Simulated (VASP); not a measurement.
Wanted: the native input for a VASP 6.6.1 run.

* Task: single point
* Functional: PBE
* Potentials or basis: VASP PAW PBE potentials, release 64 (Fe)
* Cutoff: 600 eV
* k mesh: 16 × 16 × 16
* Occupations: fermi-dirac, width 0.2 eV
* Spin: no spin polarisation
* Dipole correction: no
* Further INCAR settings: ALGO = Normal; EDIFF = 1e-06; NBANDS = 10

The structure of Fe lies in POSCAR:

```
Fe
1.0
   -1.3807996972      1.3807996972      1.3807996972
    1.3807996972     -1.3807996972      1.3807996972
    1.3807996972      1.3807996972     -1.3807996972
Fe
1
Direct
    0.0000000000      0.0000000000      0.0000000000
```

These files were run (other wordings do the same):

INCAR

```
PREC = Accurate
ENCUT = 600
EDIFF = 1E-6
ISMEAR = -1
SIGMA = 0.2
LREAL = F
LASPH = T
NELM = 120
ALGO = Normal
ISIF = 2
LWAVE = F
LCHARG = F
GGA = PE
NBANDS = 10
GGA_COMPAT = F
```

KPOINTS

```
regular mesh
0
Gamma
  16 16 16
```

Potentials or basis: VASP PAW PBE potentials, release 64 (Fe).

Launch:

```console
$ cat potpaw_PBE.64/Fe/POTCAR > POTCAR
$ mpirun -np 1 vasp_std > vasp.out
```

Results of the run:

- Pressure: 2.1 GPa
- Band gap on the k mesh: zero (band 4 reaches 7.75 eV, above the bottom of band 5 at 5.72 eV)

Caveat: the run has no spin polarisation.

Wall time 20 s on 1 thread of Intel Xeon 8259CL, on a shared host, peak memory 0.14 GiB.
